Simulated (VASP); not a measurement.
# Si15SnC15 (a cell with a defect) in VASP: notebook, part 2 of 2

VASP 6.6.1. The steps go on from the part before.

### 3 Single point, PBE

The input, INCAR:

```
ALGO = Normal ; EDIFF = 1E-6
ENCUT = 520 ; GGA = PE
GGA_COMPAT = False ; ISIF = 2
ISMEAR = -1 ; LASPH = True
LCHARG = False ; LREAL = Auto
LWAVE = False ; NBANDS = 88
NELECT = 132.0 ; NELM = 120
PREC = Accurate ; SIGMA = 0.01
```

The input, KPOINTS:

```
k-points
0
Gamma
  1 1 1
```

The input, POSCAR:

```
Si15SnC15
1.0
   -4.3797050000      4.3797050000     -4.3797050000
    4.3797050000      4.3797050000      4.3797050000
    4.3797050000     -4.3797050000     -4.3797050000
Si Sn C
15 1 15
Direct
    0.0020930633      0.0024258483      0.7288505733
    0.0006363442      0.2520578441      0.5030044261
    0.0006165940      0.5029895849      0.2520636664
    0.0021148685      0.7288376729      0.0024443427
    0.2517353338      0.0009631927      0.5029464313
    0.2517172960      0.5029737163      0.0009728966
    0.2494059531      0.7498020985      0.7498355483
    0.5026423013      0.0009663893      0.2520739411
    0.5026182129      0.2520457428      0.0009542880
    0.5011660603      0.5015027268      0.7532136297
    0.5011914044      0.7532850957      0.5015321808
    0.7284998647      0.0024393195      0.0024624946
    0.7494558423      0.2496971828      0.7497914814
    0.7528899777      0.5014820633      0.5014973611
    0.7494916895      0.7498217346      0.2497557484
    0.2133024941      0.2136382473      0.2136473804
    0.0004802835      0.2524487380      0.7549297270
    0.0022734408      0.5007447990      0.5007710565
    0.0004445505      0.7549064378      0.2524410891
    0.2521031668      0.0007744814      0.7548973047
    0.2477880360      0.2481288123      0.5183649355
    0.2477762772      0.5183619673      0.2481405711
    0.2521176655      0.7548987888      0.0008021088
    0.5004339333      0.0026223227      0.5007624943
    0.5179981300      0.2481251591      0.2481007282
    0.5004275402      0.5007608960      0.0026083949
    0.5043172999      0.7514349711      0.7514180750
    0.7546028785      0.0008131826      0.2524709998
    0.7545597249      0.2524486238      0.0008022230
    0.7510871166      0.5046447192      0.7514120243
    0.7510762711      0.7513903334      0.5046519115
```

Potentials or basis: VASP PAW PBE potentials, release 64 (Si, Sn_d, C).

Started as:

```sh
$ cat potpaw_PBE.64/Si/POTCAR potpaw_PBE.64/Sn_d/POTCAR potpaw_PBE.64/C/POTCAR > POTCAR
$ mpirun -np 1 vasp_gam > vasp.out
```

OUTCAR:

```text
EDIFF = 1E-6
   ENCUT = 520
   GGA = PE
   ISIF = 2
   ISMEAR = -1
   LASPH = True
   LREAL = Auto
   NELECT = 132.0
   NELM = 120
   PREC = Accurate

 ion  position               nearest neighbor table
   1  0.002  0.002  0.729-  17 1.84  20 1.84  31 1.85   2 2.95   5 2.95  15 2.97  16 3.02  13 3.10
                             7 3.10   9 3.10   6 3.10  11 3.11  14 3.11
   2  0.001  0.252  0.503-  21 1.85  18 1.89  28 1.89  17 1.91   1 2.95  14 3.08   7 3.08  13 3.08
                             6 3.08   8 3.08  10 3.10  12 3.10   3 3.11   5 3.11  15 3.11  16 3.12
   3  0.001  0.503  0.252-  22 1.85  18 1.89  29 1.89  19 1.91   4 2.95  14 3.08   7 3.08  15 3.08
                             5 3.08   9 3.08  11 3.10  12 3.10   2 3.11   6 3.11  13 3.11  16 3.12
[... 355 lines left out ...]
  external PRESSURE =     -60.7914804 kB  Pullay stress =       0.0000000 kB

 VOLUME and BASIS-vectors are now :
 -----------------------------------------------------------------------------
  energy-cutoff  :      520.00
  volume of cell :      336.04
      direct lattice vectors                 reciprocal lattice vectors
    -4.379705000  4.379705000 -4.379705000     0.000000000  0.114162940 -0.114162940
     4.379705000  4.379705000  4.379705000     0.114162940  0.114162940  0.000000000
     4.379705000 -4.379705000 -4.379705000     0.114162940  0.000000000 -0.114162940

 POSITION                                       TOTAL-FORCE (eV/Angst)
 -----------------------------------------------------------------------------------
      3.19361     -3.17236     -3.19069         0.005397     -0.008112     -0.007901
      3.30416     -1.09629     -1.10186        -0.007060      0.015733      0.000675
      3.30421      1.10168      1.09628        -0.008121     -0.000981     -0.016238
      3.19354      3.19065      3.17213         0.007069      0.004673      0.011865
      1.10445     -1.09601     -3.30107         0.005198      0.008314      0.003578
      1.10469      3.30106      1.09617        -0.000522     -0.004313     -0.017242
[... 23 lines left out ...]
      2.21162      2.20877     -4.37031        -0.001656     -0.006003     -0.007673
      2.21160      4.37013     -2.20885         0.001403      0.009325      0.006387
 -----------------------------------------------------------------------------------
    total drift:                               -0.082526     -0.066268      0.065407

  FREE ENERGIE OF THE ION-ELECTRON SYSTEM (eV)
  ---------------------------------------------------
  free  energy   TOTEN  =      -241.6936210244 eV

  energy  without entropy=     -241.6936210244  energy(sigma->0) =     -241.69362102
```

OSZICAR:

```text
N       E                     dE             d eps       ncg     rms          rms(c)
DAV:   1     0.130774522288E+04    0.13077E+04   -0.61613E+04   176   0.161E+03
DAV:   2    -0.219373274105E+02   -0.13297E+04   -0.12411E+04   224   0.388E+02
DAV:   3    -0.254990371385E+03   -0.23305E+03   -0.21291E+03   208   0.149E+02
DAV:   4    -0.270672033860E+03   -0.15682E+02   -0.15545E+02   216   0.410E+01
DAV:   5    -0.271242243105E+03   -0.57021E+00   -0.56922E+00   248   0.841E+00    0.344E+01
DAV:   6    -0.242140652527E+03    0.29102E+02   -0.95259E+01   224   0.271E+01    0.151E+01
DAV:   7    -0.241817013169E+03    0.32364E+00   -0.10949E+01   216   0.860E+00    0.702E+00
DAV:   8    -0.241703769605E+03    0.11324E+00   -0.75278E-01   208   0.285E+00    0.213E+00
DAV:   9    -0.241690831965E+03    0.12938E-01   -0.11752E-01   200   0.118E+00    0.417E-01
DAV:  10    -0.241692753014E+03   -0.19210E-02   -0.18822E-02   216   0.426E-01    0.250E-01
DAV:  11    -0.241693347977E+03   -0.59496E-03   -0.14076E-03   224   0.141E-01    0.125E-01
DAV:  12    -0.241693612704E+03   -0.26473E-03   -0.55549E-04   208   0.821E-02    0.295E-02
DAV:  13    -0.241693618055E+03   -0.53503E-05   -0.51160E-05   232   0.284E-02    0.111E-02
DAV:  14    -0.241693620615E+03   -0.25603E-05   -0.16822E-05   216   0.132E-02    0.664E-03
DAV:  15    -0.241693621024E+03   -0.40939E-06   -0.21166E-06   144   0.562E-03
   1 F= -.24169362E+03 E0= -.24169362E+03  d E =-.406655E-12
```

stdout:

```text
POSCAR found type information on POSCAR SiSnC
 POSCAR found :  3 types and      31 ions
 scaLAPACK will be used
 LDA part: xc-table for (Slater+PW92), standard interpolation
 POSCAR, INCAR and KPOINTS ok, starting setup
 FFT: planning ... GRIDC
 FFT: planning ... GRID_SOFT
 FFT: planning ... GRID
 WAVECAR not read
 entering main loop
 the old and the new charge density differ
 old charge density:   134.00000 new  132.00000
    0.344E+01
```

It took 2.3 min on 1 thread of Intel Xeon 8259CL, shared host; peak memory 0.4 GiB.

Results:

```
Free energy   : -241.6936 eV
Largest force : 0.030 eV/Å
```

Forces on the atoms (eV/Å):
```
Si   0.005 -0.008 -0.008
Si  -0.007  0.016  0.001
Si  -0.008 -0.001 -0.016
Si   0.007  0.005  0.012
Si   0.005  0.008  0.004
Si  -0.001 -0.004 -0.017
Si  -0.005  0.005  0.001
Si   0.011  0.005  0.007
Si   0.013 -0.003  0.001
Si   0.008 -0.009 -0.009
Si  -0.001  0.001  0.009
Si  -0.007  0.009 -0.005
Si   0.010  0.007  0.005
Si  -0.008  0.007 -0.007
Si   0.004 -0.009 -0.001
Sn   0.000 -0.020  0.023
C   -0.001  0.006  0.004
C   -0.001 -0.002  0.003
C   -0.002  0.002 -0.012
C   -0.004  0.010  0.003
C   -0.011  0.008  0.004
C   -0.009 -0.003 -0.009
C   -0.001 -0.002 -0.011
C   -0.012 -0.009  0.000
C    0.005 -0.009  0.002
C   -0.009  0.002  0.010
C    0.004 -0.005  0.002
C    0.008 -0.007  0.003
C    0.005 -0.003  0.004
C   -0.002 -0.006 -0.008
C    0.001  0.009  0.006
```

Caveat: the k points lie up to 1.01 Å⁻¹ apart; the cell carries a net charge on a neutralising background, which shifts energy and pressure; the cell is charged against a uniform background, so pressure and absolute levels hang on convention.
